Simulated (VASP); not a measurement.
A run of VASP 6.6.1 is set up as follows.

INCAR

```
  PREC = Accurate
  ENCUT = 500
  EDIFF = 1E-7
  ISMEAR = 0
  SIGMA = 0.02
  LREAL = F
  LASPH = T
  NELM = 120
  ALGO = Normal
  ISIF = 3
  LWAVE = F
  LCHARG = F
  GGA = PE
  IVDW = 12
  IBRION = 2
  NSW = 100
  EDIFFG = -0.002
  GGA_COMPAT = F
  NELMIN = 4
```

File KPOINTS:

```
Automatic mesh
0
Gamma
  8 8 8
```

The input POSCAR:

```
InP
1.0
    0.0000000000      2.9450000000      2.9450000000
    2.9450000000      0.0000000000      2.9450000000
    2.9450000000      2.9450000000      0.0000000000
In P
1 1
Direct
    0.0000000000      0.0000000000      0.0000000000
    0.2500000000      0.2500000000      0.2500000000
```

Potentials or basis: VASP PAW PBE potentials, release 64 (In_d, P).

Launch:

```sh
$ cat potpaw_PBE.64/In_d/POTCAR potpaw_PBE.64/P/POTCAR > POTCAR
$ mpirun -np 1 vasp_std > vasp.out
```

Problem. Estimate the band gap on the k mesh.

Solution. 0.63 eV.

Problem. Predict the relaxed volume.

Solution. 25.57 Å³/atom.

Problem. Predict the space group after relaxing (to 0.1 Å).

Solution. F-43m (No. 216).

Final structure:
```
In P
1.0
     0.00000    2.94592    2.94592
     2.94592    0.00000    2.94592
     2.94592    2.94592    0.00000
In P
1 1
Direct
  0.00000 0.00000 0.00000
  0.25000 0.25000 0.25000
```

Caveat: semilocal functionals underestimate gaps, and a narrow one can read as zero; spin-orbit coupling is left out, which moves the levels of the heavy elements.

Timing: the PBE+D3(BJ) cell relaxation behind this (2 atoms in its input) took 76 s of wall time on one MPI rank of Intel Xeon 8259CL. The host was shared with other jobs.
